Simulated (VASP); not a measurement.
# AlCo3 (P4/mmm) in VASP: single point with PBEsol

Aim: the single point of AlCo3 with PBEsol.

Everything below comes from runs of VASP 6.6.1. Logs are shortened: lines on timing, memory, paths and dates and some standing lists are left out, and cuts for length are marked.

## 1. The cell of the first run

It takes space group P4/mmm (No. 123, tetragonal). Conventional cell: a = 3.321 Å, b = 3.321 Å, c = 3.985 Å, α = 90.00°, β = 90.00°, γ = 90.00°. Within 3.1 Å of Al (site symmetry 4/mmm) lie 12 Co at 2.35 to 2.59 Å. Within 3.1 Å of Co (site symmetry 4/mmm) lie 4 Al at 2.35 Å and 8 Co at 2.59 Å. Within 3.1 Å of Co (site symmetry mmm) lie 8 Co at 2.35 to 2.59 Å and 4 Al at 2.59 Å.

## 2. Single point, PBEsol, collinear spin, ferromagnetic start

INCAR reads:

```
ALGO = Normal ; EDIFF = 1E-6
ENCUT = 520 ; GGA = PS
ISIF = 2 ; ISMEAR = 0
ISPIN = 2 ; KPAR = 2
LASPH = T ; LCHARG = F
LMAXMIX = 4 ; LORBIT = 11
LREAL = F ; LWAVE = F
MAGMOM = 0 1.45 1.45 1.45 ; NBANDS = 27
NELM = 150 ; PREC = Accurate
SIGMA = 0.15
```

KPOINTS reads:

```
k-points
0
Gamma
  16 16 16
```

POSCAR reads:

```
AlCo3
1.0
    3.3212153996      0.0000000000      0.0000000000
    0.0000000000      3.3212153996      0.0000000000
    0.0000000000      0.0000000000      3.9854584795
Al Co
1 3
Direct
    0.0000000000      0.0000000000      0.0000000000
    0.5000000000      0.5000000000      0.0000000000
    0.5000000000      0.0000000000      0.5000000000
    0.0000000000      0.5000000000      0.5000000000
```

Potentials or basis: VASP PAW PBE potentials, release 64 (Al, Co).

Command:

```
$ cat potpaw_PBE.64/Al/POTCAR potpaw_PBE.64/Co/POTCAR > POTCAR
$ mpirun -np 2 vasp_std > vasp.out
```

OUTCAR:

```text
EDIFF = 1E-6
   ENCUT = 520
   GGA = PS
   ISIF = 2
   ISMEAR = 0
   ISPIN = 2
   LASPH = T
   LORBIT = 11
   LREAL = F
   NELM = 150
   PREC = Accurate

 ion  position               nearest neighbor table
   1  0.000  0.000  0.000-   2 2.35   2 2.35   2 2.35   2 2.35   4 2.59   3 2.59   4 2.59   4 2.59
                             4 2.59   3 2.59   3 2.59   3 2.59
   2  0.500  0.500  0.000-   1 2.35   1 2.35   1 2.35   1 2.35   4 2.59   3 2.59   3 2.59   3 2.59
                             4 2.59   4 2.59   4 2.59   3 2.59
   3  0.500  0.000  0.500-   4 2.35   4 2.35   4 2.35   4 2.35   2 2.59   2 2.59   2 2.59   2 2.59
                             1 2.59   1 2.59   1 2.59   1 2.59
   4  0.000  0.500  0.500-   3 2.35   3 2.35   3 2.35   3 2.35   2 2.59   1 2.59   2 2.59   1 2.59
                             2 2.59   1 2.59   2 2.59   1 2.59

  LATTYP: Found a simple tetragonal cell.
 ALAT       =     3.3212153996
 C/A-ratio  =     1.2000000000

  Lattice vectors:

 A1 = (   3.3212153996,   0.0000000000,   0.0000000000)
 A2 = (   0.0000000000,   3.3212153996,   0.0000000000)
 A3 = (   0.0000000000,   0.0000000000,   3.9854584795)

Analysis of symmetry for initial positions (statically):
=====================================================================
 Subroutine PRICEL returns:
 Original cell was already a primitive cell.

 Routine SETGRP: Setting up the symmetry group for a
 simple tetragonal supercell.

 Subroutine GETGRP returns: Found 16 space group operations
 (whereof 16 operations were pure point group operations)
 out of a pool of 16 trial point group operations.

The static configuration has the point symmetry D_4h.

Analysis of symmetry for dynamics (positions and initial velocities):
=====================================================================
 Subroutine PRICEL returns:
 Original cell was already a primitive cell.

 Routine SETGRP: Setting up the symmetry group for a
 simple tetragonal supercell.

 Subroutine GETGRP returns: Found 16 space group operations
 (whereof 16 operations were pure point group operations)
 out of a pool of 16 trial point group operations.

The dynamic configuration has the point symmetry D_4h.

Analysis of structural, dynamic, and magnetic symmetry:
=====================================================================
 Subroutine PRICEL returns:
 Original cell was already a primitive cell.

 Routine SETGRP: Setting up the symmetry group for a
 simple tetragonal supercell.

 Subroutine GETGRP returns: Found 16 space group operations
 (whereof 16 operations were pure point group operations)
 out of a pool of 16 trial point group operations.

The overall configuration has the point symmetry D_4h.

 Subroutine INISYM returns: Found 16 space group operations
 (whereof 16 operations are pure point group operations),
 and found     1 'primitive' translations

----------------------------------------------------------------------------------------

                                     Primitive cell

  volume of cell :      43.9615

  direct lattice vectors                    reciprocal lattice vectors
     3.321215400  0.000000000  0.000000000     0.301094593  0.000000000  0.000000000
     0.000000000  3.321215400  0.000000000     0.000000000  0.301094593  0.000000000
     0.000000000  0.000000000  3.985458480     0.000000000  0.000000000  0.250912161

  length of vectors
     3.321215400  3.321215400  3.985458480     0.301094593  0.301094593  0.250912161

  position of ions in fractional coordinates (direct lattice)
     0.000000000  0.000000000  0.000000000
     0.500000000  0.500000000  0.000000000
     0.500000000  0.000000000  0.500000000
     0.000000000  0.500000000  0.500000000

  ion indices of the primitive-cell ions
   primitive index   ion index
                 1           1
                 2           2
                 3           3
                 4           4

----------------------------------------------------------------------------------------

 KPOINTS: k-points

Automatic generation of k-mesh.
 Grid dimensions read from file:
 generate k-points for:   16   16   16

 Generating k-lattice:

  Cartesian coordinates                     Fractional coordinates (reciprocal lattice)
     0.018818412  0.000000000  0.000000000     0.062500000  0.000000000  0.000000000
     0.000000000  0.018818412  0.000000000     0.000000000  0.062500000  0.000000000
     0.000000000  0.000000000  0.015682010     0.000000000  0.000000000  0.062500000

  Length of vectors
     0.018818412  0.018818412  0.015682010

  Shift w.r.t. Gamma in fractional coordinates (k-lattice)
     0.000000000  0.000000000  0.000000000

 Subroutine IBZKPT returns following result:
 ===========================================

 Found    405 irreducible k-points:

 Following reciprocal coordinates:
            Coordinates               Weight
  0.000000  0.000000  0.000000      1.000000
  0.062500  0.000000  0.000000      4.000000
  0.125000  0.000000  0.000000      4.000000
  0.187500  0.000000  0.000000      4.000000
  0.250000  0.000000  0.000000      4.000000
  0.312500  0.000000  0.000000      4.000000
[... 16 lines left out ...]
  0.437500  0.125000  0.000000      8.000000
  0.500000  0.125000  0.000000      4.000000
 [... further k-points ...]
   k-points           NKPTS =    405   k-points in BZ     NKDIM =    405   number of bands    NBANDS=     27
   number of dos      NEDOS =    301   number of ions     NIONS =      4
   total plane-waves  NPLWV =  23520
   dimension x,y,z NGX =    28 NGY =   28 NGZ =   30
   dimension x,y,z NGXF=    56 NGYF=   56 NGZF=   60
   ions per type =               1   3
   NGX,Y,Z   is equivalent  to a cutoff of  14.02, 14.02, 12.51 a.u.
   NGXF,Y,Z  is equivalent  to a cutoff of  28.03, 28.03, 25.03 a.u.
 SYSTEM =  unknown system
   PREC   = accura    normal or accurate (medium, high low for compatibility)
   ISTART =      0    job   : 0-new  1-cont  2-samecut
   ICHARG =      2    charge: 1-file 2-atom 10-const
   ISPIN  =      2    spin polarized calculation?
   LNONCOLLINEAR =      F non collinear calculations
   LSORBIT =      F    spin-orbit coupling
   LASPH  =      T    aspherical Exc in radial PAW
   ENCUT  =  520.0 eV  38.22 Ry    6.18 a.u.   6.18  6.18  7.41*2*pi/ulx,y,z
   NELM   =    150;   NELMIN=  2; NELMDL= -5     # of ELM steps
   EDIFF  = 0.1E-05   stopping-criterion for ELM
   LREAL  =      F    real-space projection
   EDIFFG = 0.1E-04   stopping-criterion for IOM
   NSW    =      0    number of steps for IOM
   IBRION =     -1    ionic relax: 0-MD 1-quasi-New 2-CG
   NFREE  =      0    steps in history (QN), initial steepest desc. (CG)
   ISIF   =      2    stress and relaxation
   ISYM   =      2    0-nonsym 1-usesym 2-fastsym
   POTIM  = 0.5000    time-step for ionic-motion
   TEBEG  =    0.0;   TEEND  =   0.0 temperature during run
   PSTRESS=    0.0 pullay stress
   NELECT =      30.0000    total number of electrons
   NUPDOWN=      -1.0000    fix difference up-down
   EMIN   =  10.00;   EMAX   =-10.00  energy-range for DOS
   EFERMI =   0.00;   METHOD = LEGACY
   ISMEAR =     0;   SIGMA  =   0.15  broadening in eV -4-tet -1-fermi 0-gaus
   EFERMI_NEDOS =   21; number of points for ismear=-14 and -15
   IALGO  =     38    algorithm
   IMIX   =      4    mixing-type and parameters
     AMIX     =   0.40;   BMIX     =  1.00
     AMIX_MAG =   1.60;   BMIX_MAG =  1.00
  volume/ion in A,a.u.               =      10.99        74.17
  Fermi-wavevector in a.u.,A,eV,Ry     =   1.441311  2.723683 28.264447  2.077378
  Thomas-Fermi vector in A             =   2.559958
   LORBIT       =     11    0 simple, 1 ext, 2 COOP (PROOUT), +10 PAW based schemes
   GGA     = PS    functional components
   LHFCALC =     F    Hartree Fock is set to
   AEXX    =    0.0000 exact exchange contribution
   IVDW    =     0    specifies the selected vdW correction
   LEPSILON=     F    determine dielectric tensor
   LRPA    =     F    only Hartree local field effects (RPA)
 spin polarized calculation
 Gauss-broadening in eV      SIGMA  =   0.15
  energy-cutoff  :      520.00
  volume of cell :       43.96
 maximum number of plane-waves:      1208
 NGX is ok and might be reduce to    28

 number of electron      29.9999974 magnetization       3.6085691

 Free energy of the ion-electron system (eV)
  ---------------------------------------------------
  ext. energy  EPLUGINS =         0.00000000
  ---------------------------------------------------
  free energy    TOTEN  =       -27.83116182 eV

  energy without entropy =      -27.76625904  energy(sigma->0) =      -27.79871043

 E-fermi :  10.4730     XC(G=0): -13.0651

 val. band max:       10.4726545472   @ k =   0.4375   0.3125   0.3750
 cond. band min:      10.4738983607   @ k =   0.3125   0.1875   0.0000
 fundamental gap:      0.0012438135
 Fermi energy:        10.4729894839

 spin component 1

 k-point     1 :       0.0000    0.0000    0.0000
  band No.  band energies     occupation
      1       0.2313      1.00000
      2       5.2033      1.00000
      3       5.7449      1.00000
      4       6.3938      1.00000
      5       6.6648      1.00000
      6       6.6648      1.00000
[... 709 lines left out ...]
     26      24.3498      0.00000
     27      25.4913      0.00000

 [... further k-points ...]

 spin component 2

 k-point     1 :       0.0000    0.0000    0.0000
  band No.  band energies     occupation
      1       0.2748      1.00000
      2       6.0447      1.00000
      3       6.7179      1.00000
      4       7.3203      1.00000
      5       7.4433      1.00000
      6       7.7297      1.00000
[... 709 lines left out ...]
     26      24.6686      0.00000
     27      25.7641      0.00000

 [... further k-points ...]

------------------------ aborting loop because EDIFF is reached ----------------------------------------

  FORCE on cell =-STRESS in cart. coord.  units (eV):
  Direction    XX          YY          ZZ          XY          YZ          ZX
  --------------------------------------------------------------------------------------
  -------------------------------------------------------------------------------------
  Total        1.9055088      1.9055088     -2.9841274      0.0000000      0.0000000     -0.0000000
  in kB       69.4463075     69.4463075   -108.7565859      0.0000000      0.0000000     -0.0000000
  external PRESSURE =      10.0453431 kB  Pullay stress =       0.0000000 kB

 VOLUME and BASIS-vectors are now :
 -----------------------------------------------------------------------------
  energy-cutoff  :      520.00
  volume of cell :       43.96
      direct lattice vectors                 reciprocal lattice vectors
     3.321215400  0.000000000  0.000000000     0.301094593  0.000000000  0.000000000
     0.000000000  3.321215400  0.000000000     0.000000000  0.301094593  0.000000000
     0.000000000  0.000000000  3.985458480     0.000000000  0.000000000  0.250912161

 POSITION                                       TOTAL-FORCE (eV/Angst)
 -----------------------------------------------------------------------------------
      0.00000      0.00000      0.00000         0.000000      0.000000      0.000000
      1.66061      1.66061      0.00000         0.000000      0.000000      0.000000
      1.66061      0.00000      1.99273         0.000000      0.000000      0.000000
      0.00000      1.66061      1.99273         0.000000      0.000000      0.000000
 -----------------------------------------------------------------------------------
    total drift:                                0.000000      0.000000      0.000000

  FREE ENERGIE OF THE ION-ELECTRON SYSTEM (eV)
  ---------------------------------------------------
  free  energy   TOTEN  =       -27.8311618240 eV

  energy  without entropy=      -27.7662590415  energy(sigma->0) =      -27.79871043

 total charge

# of ion       s       p       d       tot
------------------------------------------
    1        0.416   0.433   0.000   0.849
    2        0.471   0.518   7.475   8.465
    3        0.493   0.547   7.305   8.344
    4        0.493   0.547   7.305   8.344
--------------------------------------------------
tot          1.873   2.044  22.085  26.002

 magnetization (x)

# of ion       s       p       d       tot
------------------------------------------
    1       -0.001  -0.029   0.000  -0.030
    2       -0.004  -0.011   0.749   0.733
    3        0.001   0.001   1.475   1.477
    4        0.001   0.001   1.475   1.477
--------------------------------------------------
tot         -0.003  -0.039   3.699   3.658
```

Run time: 3.5 min. Hardware: 2 MPI ranks of AMD EPYC 9R45 (Zen 5), shared host; peak memory 0.68 GiB.

Results:

```yaml
Free_energy: -27.8312 eV
Pressure: 1.0 GPa
Net_moment: 3.61 μB per cell
Site_moments: Al -0.03; Co +0.73, +1.48 (each value once) μB
Valence_electrons_inside_the_program's_atomic_spheres: Al 0.85; Co 8.46, 8.34 (each value once)
```

Levels at points of the mesh, in eV from the Fermi level:
Spin up:
| k point | band 14 | band 15 | band 16 | band 17 | band 18 | band 19 | band 20 | band 21 |
| --- | --- | --- | --- | --- | --- | --- | --- | --- |
| (0.00, 0.00, 0.00) | -0.49 | -0.32 | -0.32 | 0.16 | 2.26 | 2.26 | 4.71 | 8.19 |
| (0.50, 0.00, 0.00) | -1.35 | -1.01 | -0.94 | -0.31 | 4.00 | 4.61 | 4.85 | 7.10 |
| (0.50, 0.50, 0.00) | -1.22 | -1.08 | -0.66 | -0.18 | 1.06 | 1.06 | 7.14 | 7.22 |
| (0.00, 0.00, 0.50) | -1.45 | -1.45 | -0.92 | 0.16 | 5.59 | 5.59 | 6.54 | 6.54 |
| (0.50, 0.00, 0.50) | -1.30 | -1.16 | -1.16 | -1.10 | 0.69 | 0.83 | 8.92 | 9.21 |
| (0.50, 0.50, 0.50) | -1.25 | -1.08 | -0.53 | -0.30 | -0.21 | -0.21 | 3.78 | 3.88 |
Spin down:
| k point | band 10 | band 11 | band 12 | band 13 | band 14 | band 15 | band 16 | band 17 |
| --- | --- | --- | --- | --- | --- | --- | --- | --- |
| (0.00, 0.00, 0.00) | -0.24 | -0.21 | -0.21 | 0.76 | 0.95 | 0.95 | 1.02 | 1.58 |
| (0.50, 0.00, 0.00) | -0.96 | -0.79 | -0.53 | -0.25 | -0.13 | -0.01 | 0.17 | 0.94 |
| (0.50, 0.50, 0.00) | -1.55 | -0.28 | -0.21 | -0.21 | -0.14 | 0.21 | 0.35 | 0.43 |
| (0.00, 0.00, 0.50) | -1.08 | -1.08 | -0.85 | -0.20 | 0.13 | 0.13 | 1.01 | 1.58 |
| (0.50, 0.00, 0.50) | -1.02 | -0.95 | -0.41 | -0.34 | -0.20 | -0.16 | -0.12 | 0.05 |
| (0.50, 0.50, 0.50) | -0.78 | -0.63 | -0.39 | -0.27 | -0.27 | -0.17 | 0.32 | 0.83 |

Caveat: the stress differs along the axes, from -11 to 7 GPa; the PAW data sets were made with another functional, which shifts forces and pressure a little.
